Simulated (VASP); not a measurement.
Input of a VASP 6.6.1 run:

INCAR

```
PREC = Accurate ; ENCUT = 400
EDIFF = 1E-6 ; ISMEAR = 0
SIGMA = 0.05 ; LREAL = F
LASPH = T ; NELM = 120
ALGO = Normal ; ISIF = 2
LWAVE = F ; LCHARG = F
LDIPOL = T ; IDIPOL = 3
DIPOL = 0.5 0.5 0.396 ; GGA = PE
IVDW = 12 ; NBANDS = 26
GGA_COMPAT = F ; NELMDL = -8
```

KPOINTS

```
regular mesh
0
Gamma
  9 9 1
```

File POSCAR:

```
InP
1.0
    4.2027845881      0.0000000000      0.0000000000
   -2.1013922941      3.6397182199      0.0000000000
    0.0000000000      0.0000000000     18.5084778349
In P
2 2
Direct
    0.3333333333      0.6666666667      0.2703754983
    0.3333333333      0.6666666667      0.5493956837
    0.6666666667      0.3333333333      0.2431318253
    0.6666666667      0.3333333333      0.5221520108
```

Potentials or basis: VASP PAW PBE potentials, release 64 (In_d, P).

Launch:

```sh
$ cat potpaw_PBE.64/In_d/POTCAR potpaw_PBE.64/P/POTCAR > POTCAR
$ mpirun -np 1 vasp_std > vasp.out
```

Task: What does it give for the band gap on the k mesh?

Result: 0.17 eV (least direct gap 0.34 eV).

Task: Predict the largest force.

Result: 0.045 eV/Å.

Task: Predict the dispersion energy per atom.

Result: -0.156 eV.

Forces on the atoms (eV/Å):
```
In   0.000  0.000  0.045
In   0.000  0.000 -0.016
P    0.000  0.000  0.013
P    0.000  0.000 -0.042
```

Caveat: the cell differs from its parent crystal (layers slid over each other); semilocal functionals underestimate gaps, and a narrow one can read as zero; spin-orbit coupling is left out, which moves the levels of the heavy elements.

The PBE+D3(BJ) single point behind this (4 atoms in its input) took 69 s of wall time on one MPI rank of Intel Xeon Platinum 8488C (Sapphire Rapids). The host was shared with other jobs.
